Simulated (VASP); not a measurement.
Wanted: the native input for a VASP 6.6.1 run.

```
Task                   : single point
Functional             : PBEsol
Potentials or basis    : VASP PAW PBE potentials, release 64 (W_sv, Te)
Cutoff                 : 400 eV
k mesh                 : 6 × 6 × 1
Occupations            : gaussian, width 0.01 eV
Spin                   : no spin polarisation
Dipole correction      : yes
Further INCAR settings : ALGO = Normal; EDIFF = 1e-06; NBANDS = 20; NELMDL = -8
```

The structure of Te2W lies in POSCAR:

```
Te2W
1.0
    3.5603747514      0.0000000000      0.0000000000
   -1.7801873757      3.0833749817      0.0000000000
    0.0000000000      0.0000000000     31.6987057624
W Te
1 2
Direct
    0.3333333333      0.6666666667      0.2839232639
    0.6666666667      0.3333333333      0.3404754325
    0.6666666667      0.3333333333      0.2273710952
```

These files were run (other wordings do the same):

INCAR

```
SYSTEM = Te2W
PREC = Accurate
ENCUT = 400
EDIFF = 1E-6
ISMEAR = 0
SIGMA = 0.01
LREAL = .False.
LASPH = .True.
NELM = 120
ALGO = Normal
ISIF = 2
LWAVE = .False.
LCHARG = .False.
LDIPOL = .True.
IDIPOL = 3
DIPOL = 0.5 0.5 0.284
GGA = PS
NBANDS = 20
GGA_COMPAT = .False.
NELMDL = -8
```

KPOINTS

```
regular mesh
0
Gamma
  6 6 1
  0 0 0
```

Potentials or basis: VASP PAW PBE potentials, release 64 (W_sv, Te).

Run with:

```sh
$ cat potpaw_PBE.64/W_sv/POTCAR potpaw_PBE.64/Te/POTCAR > POTCAR
$ mpirun -np 1 vasp_std > vasp.out
```

Results of the run:

```yaml
Largest_force: 0.074 eV/Å
Band_gap_on_the_k_mesh: 1.01 eV
```

Caveat: the PAW data sets were made with another functional, which shifts forces and pressure a little; spin-orbit coupling is left out, which moves the levels of the heavy elements.

Wall time 61 s on 1 thread of Intel(R) Xeon(R) Processor (Emerald Rapids), with other jobs on the host, peak memory 0.33 GiB.
